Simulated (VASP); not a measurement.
Here is a VASP 6.6.1 calculation.

File INCAR:

```
PREC     = Accurate       # precision mode
ENCUT    = 600            # plane-wave cutoff, eV
EDIFF    = 1E-7           # SCF threshold, eV
ISMEAR   = 0              # smearing method
SIGMA    = 0.1            # smearing width, eV
LREAL    = False          # projectors in reciprocal space
LASPH    = True           # aspherical terms in the spheres
NELM     = 60             # most SCF steps
ALGO     = Normal         # electronic algorithm
ISIF     = 3              # what is computed and relaxed
LWAVE    = False          # write WAVECAR
LCHARG   = False          # write CHGCAR
GGA      = PS             # functional
IBRION   = 2              # ionic algorithm
NSW      = 70             # ionic steps
EDIFFG   = -0.008         # ionic threshold
PSTRESS  = 250.0
```

The input KPOINTS:

```
regular mesh
0
Gamma
  18 18 10
```

The input POSCAR:

```
Cu
1.0
    2.4230485636      0.0000000000      0.0000000000
   -1.2115242818      2.0984216107      0.0000000000
    0.0000000000      0.0000000000      3.9583122447
Cu
2
Direct
    0.3333333333      0.6666666667      0.2500000000
    0.6666666667      0.3333333333      0.7500000000
```

Potentials or basis: VASP PAW PBE potentials, release 64 (Cu).

The run is started by

```bash
$ cat potpaw_PBE.64/Cu/POTCAR > POTCAR
$ mpirun -np 1 vasp_std > vasp.out
```

Q: Estimate the band gap on the k mesh.

A: Zero (bands 11 and 12 overlap by 6.61 eV).

Q: Predict the relaxed cell.

A: a = 2.429 Å, b = 2.429 Å, c = 3.969 Å, α = 90.00°, β = 90.00°, γ = 120.00°.

Final structure:
```
CELL_PARAMETERS angstrom
2.42943 0.00000 0.00000
-1.21472 2.10395 0.00000
0.00000 0.00000 3.96861
ATOMIC_POSITIONS crystal
Cu 0.33333 0.66667 0.25000
Cu 0.66667 0.33333 0.75000
```

Caveat: the cell is relaxed towards a set pressure, so the run minimises the enthalpy, not the energy.

Timing: the PBEsol cell relaxation behind this (2 atoms in its input) needed 3.2 min of wall time on one MPI rank of Intel Xeon Platinum 8259CL (Skylake/Cascade Lake). The host was shared, so the time is rough.
